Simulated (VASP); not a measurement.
Wanted: the native input for a VASP 6.6.1 run.

```yaml
Task: single point
Functional: PBE
Potentials_or_basis: VASP PAW PBE potentials, release 64 (Ba_sv, S, Sr_sv, Te)
Cutoff: 400 eV
k_mesh: 6 × 6 × 2
Occupations: gaussian, width 0.03 eV
Spin: no spin polarisation
Dipole_correction: no
Further_INCAR_settings: ALGO = Normal; EDIFF = 1e-06; NBANDS = 42
```

The structure of BaSrTeS lies in POSCAR:

```
BaSrTeS
1.0
    4.5462682131      0.0000000000      0.0000000000
    0.0000000000      4.5462682131      0.0000000000
    0.0000000000      0.0000000000     13.2430800092
Ba S Sr Te
2 2 2 2
Direct
    0.0000000000      0.0000000000      0.0046135084
    0.5000000000      0.5000000000      0.2405429750
    0.5000000000      0.5000000000     -0.0021614329
    0.0000000000      0.0000000000      0.2473179163
    0.0000000000      0.0000000000      0.4847380333
    0.5000000000      0.5000000000      0.7604184501
    0.5000000000      0.5000000000      0.5015412542
    0.0000000000      0.0000000000      0.7436152292
```

These files were run (other wordings do the same):

INCAR

```
  ALGO = Normal
  EDIFF = 1E-6
  ENCUT = 400
  GGA = PE
  GGA_COMPAT = F
  ISIF = 2
  ISMEAR = 0
  LASPH = T
  LCHARG = T
  LELF = T
  LREAL = F
  LVHAR = T
  LWAVE = F
  NBANDS = 42
  NELM = 120
  PREC = Accurate
  SIGMA = 0.03
```

KPOINTS

```
k-points
0
Gamma
  6 6 2
```

Potentials or basis: VASP PAW PBE potentials, release 64 (Ba_sv, S, Sr_sv, Te).

Run with:

```console
$ cat potpaw_PBE.64/Ba_sv/POTCAR potpaw_PBE.64/S/POTCAR potpaw_PBE.64/Sr_sv/POTCAR potpaw_PBE.64/Te/POTCAR > POTCAR
$ mpirun -np 1 vasp_std > vasp.out
```

Results of the run:

```json
{
 "Pressure": "1.9 GPa",
 "Largest force": "0.042 eV/Å",
 "Band gap on the k mesh": "1.43 eV"
}
```

Caveat: spin-orbit coupling is left out, which moves the levels of the heavy elements.

Wall time 3.1 min on 1 thread of Intel Xeon 8481C, with other jobs on the host, peak memory 0.36 GiB.
